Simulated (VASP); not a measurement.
## GaBiSe4: single point with PBE

GaBiSe4:

```
CELL_PARAMETERS angstrom
0.00000 4.15163 4.15163
4.15163 0.00000 4.15163
4.15163 4.15163 0.00000
ATOMIC_POSITIONS crystal
Ga 0.50000 0.50000 0.50000
Bi 0.75000 0.75000 0.75000
Se 0.12053 0.12053 0.12053
Se 0.63841 0.12053 0.12053
Se 0.12053 0.63841 0.12053
Se 0.12053 0.12053 0.63841
```

The cell was generated, and may not be a known phase.

* Program: VASP 6.6.1
* Task: single point
* Functional: PBE
* Potentials or basis: VASP PAW PBE potentials, release 64 (Ga_d, Bi_d, Se)
* Cutoff: 500 eV
* k mesh: 3 × 3 × 3
* Occupations: gaussian, width 0.15 eV
* Spin: no spin polarisation
* Dipole correction: no
* Further INCAR settings: ALGO = Normal; EDIFF = 1e-06; NBANDS = 35

```
Pressure               : 0.2 GPa
Largest force          : 0.009 eV/Å
Band gap on the k mesh : zero (bands 26 and 27 overlap by 1.16 eV)
```

Forces in eV/Å, atoms in the order of the input:
```
Ga   0.000  0.000  0.000
Bi   0.000  0.000  0.000
Se  -0.005 -0.005 -0.005
Se  -0.005  0.005  0.005
Se   0.005 -0.005  0.005
Se   0.005  0.005 -0.005
```

Levels at points of the mesh, in eV from the Fermi level:
```
           k point  band 23  band 24  band 25  band 26  band 27  band 28
(0.00, 0.00, 0.00)    -1.29    -1.29    -1.29     1.10     1.10     1.10
```

It took 43 s on 1 thread of Intel Xeon 8481C, on a shared host, peak memory 0.31 GiB.

Caveat: the k points lie up to 0.44 Å⁻¹ apart, too coarse for converged energies and pressures of a metal; spin-orbit coupling is left out, which moves the levels of the heavy elements.
